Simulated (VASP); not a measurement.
Here is a VASP 6.6.1 calculation.

Contents of INCAR:

```
SYSTEM = NbCrC3
PREC = Accurate
ENCUT = 520
EDIFF = 1E-6
ISMEAR = 0
SIGMA = 0.2
LREAL = .FALSE.
LASPH = .TRUE.
NELM = 100
ALGO = Normal
ISIF = 2
LWAVE = .FALSE.
LCHARG = .FALSE.
GGA = PE
NBANDS = 48
```

The input KPOINTS:

```
Automatic mesh
0
G
  6 6 4
  0 0 0
```

Contents of POSCAR:

```
NbCrC3
1.0
    0.4053150620      3.9108125184      0.4460858314
   -0.1904809976      0.4521120975      3.3897949713
    7.8278969697      0.8047989846     -0.3516136161
Nb Cr C
2 2 6
Direct
   -0.1471900571     -0.1253272252     -0.0283662410
   -0.1196004416     -0.0315106022      0.5070927671
    0.5976294428      0.5432443915      0.2731906514
    0.4944546215      0.4646572579      0.7809188892
    0.4250401890      0.5355003230      0.0409062161
    0.4484947027      0.6718421576      0.5345032518
    0.1264887642      0.6536622575      0.1937549430
    0.0137965127      0.3091370631      0.7637682079
    0.8289573839     -0.0042819606      0.2450589870
    0.3319288819     -0.0169236625      0.6891723276
```

Potentials or basis: VASP PAW PBE potentials, release 64 (Nb_sv, Cr_pv, C).

The run is started by

```console
$ cat potpaw_PBE.64/Nb_sv/POTCAR potpaw_PBE.64/Cr_pv/POTCAR potpaw_PBE.64/C/POTCAR > POTCAR
$ mpirun -np 1 vasp_std > vasp.out
```

Question: Predict the band gap on the k mesh.

Answer: Zero (bands 37 and 38 overlap by 0.38 eV).

Question: Predict the largest force.

Answer: 0.045 eV/Å.

Stress tensor (GPa, compression positive):
```
-0.02 -0.03  0.12
-0.03  0.20 -0.01
 0.12 -0.01  0.05
```

Caveat: the run has no spin polarisation. Spin polarisation is off, so any magnetic state and its effect on volume and gap are missing.

Cost: the PBE single point behind this (10 atoms in its input) needed 10 min (wall time) on one MPI rank of Intel Xeon Platinum 8259CL (Skylake/Cascade Lake). The host was shared with other jobs.
